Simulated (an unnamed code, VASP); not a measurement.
# Two plane-wave programs on Zr2HS4

```
S Zr H
1.0
     7.29768    0.00000    0.00000
    -3.64884    6.31997    0.00000
     0.00000    0.00000   20.91715
S Zr H
8 4 2
Direct
  0.33333 0.16667 0.19123
  0.33333 0.66667 0.19123
  0.83333 0.16667 0.19123
  0.83333 0.66667 0.19123
  0.16667 0.33333 0.33069
  0.16667 0.83333 0.33069
  0.66667 0.33333 0.33069
  0.66667 0.83333 0.33069
  0.00000 0.00000 0.26096
  0.00000 0.50000 0.26096
  0.50000 0.00000 0.26096
  0.50000 0.50000 0.26096
  0.32826 0.65651 0.39810
  0.50508 0.01015 0.39810
```

Alike in both runs: task single point; functional PBE; dispersion D3(BJ); k mesh 6 × 6 × 1; occupations gaussian, width 0.05 eV; no spin polarisation.

|  | VASP | unnamed code |
| --- | --- | --- |
| version | VASP 6.6.1 | unnamed code |
| potentials or method | VASP PAW PBE potentials, release 64 (S, Zr_sv, H) | scalar-relativistic, plane waves, PAW |
| plane-wave cutoff (eV) | 400 | 420 |
| valence electrons in the cell | 98 | 98 |

VASP gave:

```
gap on the k mesh at the Fermi level (eV) : 0.26
least direct gap on the mesh (eV)         : 0.29
rms of the force components (eV/Å)        : 0.287
```

Task: What did the unnamed code give for the same quantities?

Result: gap on the k mesh at the Fermi level (eV): 0.26; least direct gap on the mesh (eV): 0.28; rms of the force components (eV/Å): 0.286.

Cost of the runs:

- unnamed code: 90 s of wall time on 2 threads of an Arm Neoverse N1, started by `dft run input.yaml --threads 2 --pin off --max-ram 6144MiB --backend cpu --events-out ev --progress --plain --runs-dir out`.

Each time is that of a single run on a host shared with other jobs, which can slow it. A run may also have computed things that aren't shown. The unnamed code was a development build.
